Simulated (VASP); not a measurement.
# CdSe (F-43m) in VASP: single point with r2SCAN+rVV10

Aim: the single point of CdSe with r2SCAN+rVV10.

Everything below comes from runs of VASP 6.6.1. Logs are shortened: lines on timing, memory, paths and dates and some standing lists are left out, and cuts for length are marked.

### Step 1. The cell of the first run

The structure is cubic, space group F-43m (No. 216). The conventional cell has a = 6.102 Å, b = 6.102 Å, c = 6.102 Å, α = 90.00°, β = 90.00°, γ = 90.00°. Cd (site symmetry -43m) has 4 Se at 2.64 Å within 3.5 Å. Se (site symmetry -43m) has 4 Cd at 2.64 Å within 3.5 Å.

### Step 2. Single point, r2SCAN+rVV10

Contents of POSCAR:

```
CdSe
1.0
    0.0000000000      3.0507750430      3.0507750430
    3.0507750430      0.0000000000      3.0507750430
    3.0507750430      3.0507750430      0.0000000000
Cd Se
1 1
Direct
    0.0000000000      0.0000000000      0.0000000000
    0.2500000000      0.2500000000      0.2500000000
```

Contents of INCAR.step1:

```
PREC     = Accurate       # precision mode
ENCUT    = 550            # plane-wave cutoff, eV
ISMEAR   = 0              # smearing method
SIGMA    = 0.02           # smearing width, eV
LREAL    = F              # projectors in reciprocal space
LASPH    = T              # aspherical terms in the spheres
NELM     = 120            # most SCF steps
NBANDS   = 16             # bands
GGA      = PE             # functional
ALGO     = Normal         # electronic algorithm
EDIFF    = 1E-5           # SCF threshold, eV
LWAVE    = T              # write WAVECAR
LCHARG   = F              # write CHGCAR
GGA_COMPAT= F
```

Contents of INCAR.step2:

```
PREC     = Accurate       # precision mode
ENCUT    = 550            # plane-wave cutoff, eV
EDIFF    = 1E-6           # SCF threshold, eV
ISMEAR   = 0              # smearing method
SIGMA    = 0.02           # smearing width, eV
LREAL    = F              # projectors in reciprocal space
LASPH    = T              # aspherical terms in the spheres
NELM     = 120            # most SCF steps
ALGO     = Normal         # electronic algorithm
ISIF     = 2              # what is computed and relaxed
LWAVE    = F              # write WAVECAR
LCHARG   = F              # write CHGCAR
METAGGA  = R2SCAN         # meta-GGA
LMIXTAU  = T            
LUSE_VDW = T            
IVDW_NL  = 2            
BPARAM   = 11.95        
CPARAM   = 0.0093       
NBANDS   = 16             # bands
ISTART   = 1            
GGA_COMPAT= F
```

Contents of KPOINTS:

```
Automatic mesh
0
Gamma
  8 8 8
```

Potentials or basis: VASP PAW PBE potentials, release 64 (Cd, Se).

Command:

```
$ cat potpaw_PBE.64/Cd/POTCAR potpaw_PBE.64/Se/POTCAR > POTCAR
$ cp INCAR.step1 INCAR
$ mpirun -np 1 vasp_std > vasp.out
$ cp INCAR.step2 INCAR
$ mpirun -np 1 vasp_std > vasp.out
```

OUTCAR:

```text
PREC = Accurate
   ENCUT = 550
   EDIFF = 1E-6
   ISMEAR = 0
   LREAL = F
   LASPH = T
   NELM = 120
   ISIF = 2
   METAGGA = R2SCAN
   IVDW_NL = 2
   BPARAM = 11.95
   ISTART = 1

 ion  position               nearest neighbor table
   1  0.000  0.000  0.000-   2 2.64   2 2.64   2 2.64   2 2.64
   2  0.250  0.250  0.250-   1 2.64   1 2.64   1 2.64   1 2.64

  LATTYP: Found a face centered cubic cell.
 ALAT       =     6.1015500860

  Lattice vectors:

 A1 = (   0.0000000000,   3.0507750430,   3.0507750430)
 A2 = (   3.0507750430,   0.0000000000,   3.0507750430)
 A3 = (   3.0507750430,   3.0507750430,   0.0000000000)

Analysis of symmetry for initial positions (statically):
=====================================================================
 Subroutine PRICEL returns:
 Original cell was already a primitive cell.

 Routine SETGRP: Setting up the symmetry group for a
 face centered cubic supercell.

 Subroutine GETGRP returns: Found 24 space group operations
 (whereof 24 operations were pure point group operations)
 out of a pool of 48 trial point group operations.

The static configuration has the point symmetry T_d .

Analysis of symmetry for dynamics (positions and initial velocities):
=====================================================================
 Subroutine PRICEL returns:
 Original cell was already a primitive cell.

 Routine SETGRP: Setting up the symmetry group for a
 face centered cubic supercell.

 Subroutine GETGRP returns: Found 24 space group operations
 (whereof 24 operations were pure point group operations)
 out of a pool of 48 trial point group operations.

The dynamic configuration has the point symmetry T_d .

 Subroutine INISYM returns: Found 24 space group operations
 (whereof 24 operations are pure point group operations),
 and found     1 'primitive' translations

----------------------------------------------------------------------------------------

                                     Primitive cell

  volume of cell :      56.7885

  direct lattice vectors                    reciprocal lattice vectors
     0.000000000  3.050775043  3.050775043    -0.163892779  0.163892779  0.163892779
[... 77 lines left out ...]
   PREC   = accura    normal or accurate (medium, high low for compatibility)
   ISTART =      1    job   : 0-new  1-cont  2-samecut
   ICHARG =      0    charge: 1-file 2-atom 10-const
   ISPIN  =      1    spin polarized calculation?
   LNONCOLLINEAR =      F non collinear calculations
   LSORBIT =      F    spin-orbit coupling
   LASPH  =      T    aspherical Exc in radial PAW
   ENCUT  =  550.0 eV  40.42 Ry    6.36 a.u.   8.25  8.25  8.25*2*pi/ulx,y,z
   NELM   =    120;   NELMIN=  2; NELMDL=  0     # of ELM steps
   EDIFF  = 0.1E-05   stopping-criterion for ELM
   LREAL  =      F    real-space projection
   EDIFFG = 0.1E-04   stopping-criterion for IOM
   NSW    =      0    number of steps for IOM
   IBRION =     -1    ionic relax: 0-MD 1-quasi-New 2-CG
   NFREE  =      0    steps in history (QN), initial steepest desc. (CG)
   ISIF   =      2    stress and relaxation
   ISYM   =      2    0-nonsym 1-usesym 2-fastsym
   POTIM  = 0.5000    time-step for ionic-motion
   TEBEG  =    0.0;   TEEND  =   0.0 temperature during run
   PSTRESS=    0.0 pullay stress
   NELECT =      18.0000    total number of electrons
   NUPDOWN=      -1.0000    fix difference up-down
   EMIN   =  10.00;   EMAX   =-10.00  energy-range for DOS
   EFERMI =   0.00;   METHOD = LEGACY
   ISMEAR =     0;   SIGMA  =   0.02  broadening in eV -4-tet -1-fermi 0-gaus
   EFERMI_NEDOS =   21; number of points for ismear=-14 and -15
   IALGO  =     38    algorithm
   IMIX   =      4    mixing-type and parameters
     AMIX     =   0.40;   BMIX     =  1.00
     AMIX_MAG =   1.60;   BMIX_MAG =  1.00
  volume/ion in A,a.u.               =      28.39       191.61
  Fermi-wavevector in a.u.,A,eV,Ry     =   1.116209  2.109329 16.951802  1.245922
  Thomas-Fermi vector in A             =   2.252821
   LORBIT       =      0    0 simple, 1 ext, 2 COOP (PROOUT), +10 PAW based schemes
   METAGGA = R2SCAN    functional components
   LHFCALC =     F    Hartree Fock is set to
   AEXX    =    0.0000 exact exchange contribution
   IVDW_NL    =     2    kernel type
   BPARAM     =11.9500
   IVDW    =     0    specifies the selected vdW correction
   LEPSILON=     F    determine dielectric tensor
   LRPA    =     F    only Hartree local field effects (RPA)
 non-spin polarized calculation
 Gauss-broadening in eV      SIGMA  =   0.02
  energy-cutoff  :      550.00
  volume of cell :       56.79
 maximum number of plane-waves:      1687
 NGX is ok and might be reduce to    36

 number of electron      17.9999997 magnetization

 Free energy of the ion-electron system (eV)
  ---------------------------------------------------
  ext. energy  EPLUGINS =         0.00000000
  ---------------------------------------------------
  free energy    TOTEN  =       -35.32186778 eV

  energy without entropy =      -35.32186778  energy(sigma->0) =      -35.32186778

 E-fermi :   0.6464     XC(G=0):  -9.4588

 val. band max:        0.5553746752   @ k =   0.0000   0.0000   0.0000
 cond. band min:       1.5673943253   @ k =   0.0000   0.0000   0.0000
 fundamental gap:      1.0120196501
 Fermi energy:         0.6464098568

 k-point     1 :       0.0000    0.0000    0.0000
  band No.  band energies     occupation
      1     -12.4177      2.00000
      2      -7.5665      2.00000
      3      -7.5665      2.00000
      4      -7.5665      2.00000
      5      -7.1731      2.00000
      6      -7.1731      2.00000
[... 433 lines left out ...]
      3      -7.4057      2.00000
      4      -7.1928      2.00000
      5      -7.1567      2.00000
      6      -6.7898      2.00000
[... 8 lines left out ...]
     15      12.7135      0.00000
     16      13.7538      0.00000

 [... further k-points ...]
[... 5 lines left out ...]
  --------------------------------------------------------------------------------------
  -------------------------------------------------------------------------------------
  Total        0.1248033      0.1248033      0.1248033      0.0000000     -0.0000000      0.0000000
  in kB        3.5210812      3.5210812      3.5210812      0.0000000     -0.0000000      0.0000000
  external PRESSURE =       3.5210812 kB  Pullay stress =       0.0000000 kB

 VOLUME and BASIS-vectors are now :
 -----------------------------------------------------------------------------
  energy-cutoff  :      550.00
  volume of cell :       56.79
      direct lattice vectors                 reciprocal lattice vectors
     0.000000000  3.050775043  3.050775043    -0.163892779  0.163892779  0.163892779
     3.050775043  0.000000000  3.050775043     0.163892779 -0.163892779  0.163892779
     3.050775043  3.050775043  0.000000000     0.163892779  0.163892779 -0.163892779

 POSITION                                       TOTAL-FORCE (eV/Angst)
 -----------------------------------------------------------------------------------
      0.00000      0.00000      0.00000        -0.000000      0.000000      0.000000
      1.52539      1.52539      1.52539         0.000000     -0.000000     -0.000000
 -----------------------------------------------------------------------------------
    total drift:                                0.000000      0.000000      0.000000

  FREE ENERGIE OF THE ION-ELECTRON SYSTEM (eV)
  ---------------------------------------------------
  free  energy   TOTEN  =       -35.3218677774 eV

  energy  without entropy=      -35.3218677774  energy(sigma->0) =      -35.32186778
```

OUTCAR.step1:

```text
PREC = Accurate
   ENCUT = 550
   ISMEAR = 0
   LREAL = F
   LASPH = T
[... 677 lines left out ...]
 -----------------------------------------------------------------------------------
      0.00000      0.00000      0.00000        -0.000000     -0.000000     -0.000000
      1.52539      1.52539      1.52539         0.000000      0.000000      0.000000
 -----------------------------------------------------------------------------------
    total drift:                                0.000000      0.000000     -0.000000

  FREE ENERGIE OF THE ION-ELECTRON SYSTEM (eV)
  ---------------------------------------------------
  free  energy   TOTEN  =        -5.4760738360 eV

  energy  without entropy=       -5.4760738360  energy(sigma->0) =       -5.47607384
```

OSZICAR.step1:

```text
N       E                     dE             d eps       ncg     rms          rms(c)
DAV:   1     0.108831676660E+03    0.10883E+03   -0.91953E+03   952   0.106E+03
DAV:   2    -0.172249843472E+01   -0.11055E+03   -0.10514E+03  1136   0.253E+02
DAV:   3    -0.583425504952E+01   -0.41118E+01   -0.41050E+01  1104   0.506E+01
DAV:   4    -0.585226626246E+01   -0.18011E-01   -0.18011E-01  1184   0.328E+00
DAV:   5    -0.585238388293E+01   -0.11762E-03   -0.11762E-03  1112   0.229E-01    0.610E+00
DAV:   6    -0.549668238597E+01    0.35570E+00   -0.54120E-01  1368   0.879E+00    0.484E+00
DAV:   7    -0.547485973030E+01    0.21823E-01   -0.14410E-01  1064   0.253E+00    0.208E+00
DAV:   8    -0.547578264625E+01   -0.92292E-03   -0.13603E-02  1072   0.142E+00    0.248E-01
DAV:   9    -0.547595729324E+01   -0.17465E-03   -0.14209E-03  1088   0.489E-01    0.460E-02
DAV:  10    -0.547602552940E+01   -0.68236E-04   -0.15780E-04  1200   0.156E-01    0.429E-02
DAV:  11    -0.547607402314E+01   -0.48494E-04   -0.79480E-05  1112   0.566E-02    0.158E-02
DAV:  12    -0.547607383595E+01    0.18718E-06   -0.21449E-06   824   0.186E-02
   1 F= -.54760738E+01 E0= -.54760738E+01  d E =-.113530E-21
```

It took 4.7 min on 1 thread of Intel Xeon (Emerald Rapids), shared host; peak memory 0.4 GiB.

Results:

| Item | Value |
| --- | --- |
| Free energy | -35.3219 eV |
| Pressure | 0.4 GPa |
| Band gap on the k mesh | 1.01 eV |

Caveat: the PAW data sets were made with another functional, which shifts forces and pressure a little.
